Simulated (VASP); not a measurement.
Runs of VASP 6.6.1 on CoO. The structure is trigonal, space group R-3m (No. 166). Conventional cell: a = 3.011 Å, b = 3.011 Å, c = 7.320 Å, α = 90.00°, β = 90.00°, γ = 120.00°. Co (site symmetry -3m) has 6 O at 2.12 Å within 2.8 Å. O (site symmetry -3m) has 6 Co at 2.12 Å within 2.8 Å. 

```tsv
fixed moment (μB)	pressure (GPa)	moment (μB)
3.0	(a)	3.00
0.8	-33.6	0.80
1.5	-30.4	1.50
2.2	-24.8	2.20
```

Alike in all rows: task single point; level LDA; potentials or basis VASP PAW LDA potentials, release 64 (Co, O); spin collinear, ferromagnetic start; cell as given; k mesh 5 × 5 × 5; cutoff (eV) 600; smearing fermi-dirac 0.01 eV.

Task: Fill in the values left out.

Result: (a) -16.9.

Caveats: all runs use coarse meshes; the total moment is fixed, so each spin has its own Fermi level and the state may be an excited one; a cell with one magnetic atom can't hold antiferromagnetic order, which such compounds often take.

Time and hardware: 4 timed runs behind this (LDA single point; inputs of 2 atoms) took 15 to 19 s of wall time each, on one MPI rank of Intel Xeon (Emerald Rapids) or Intel Xeon 8481C. Launch command: `mpirun -np 1 vasp_std > vasp.out`. The hosts were shared with other jobs, which can slow a run.
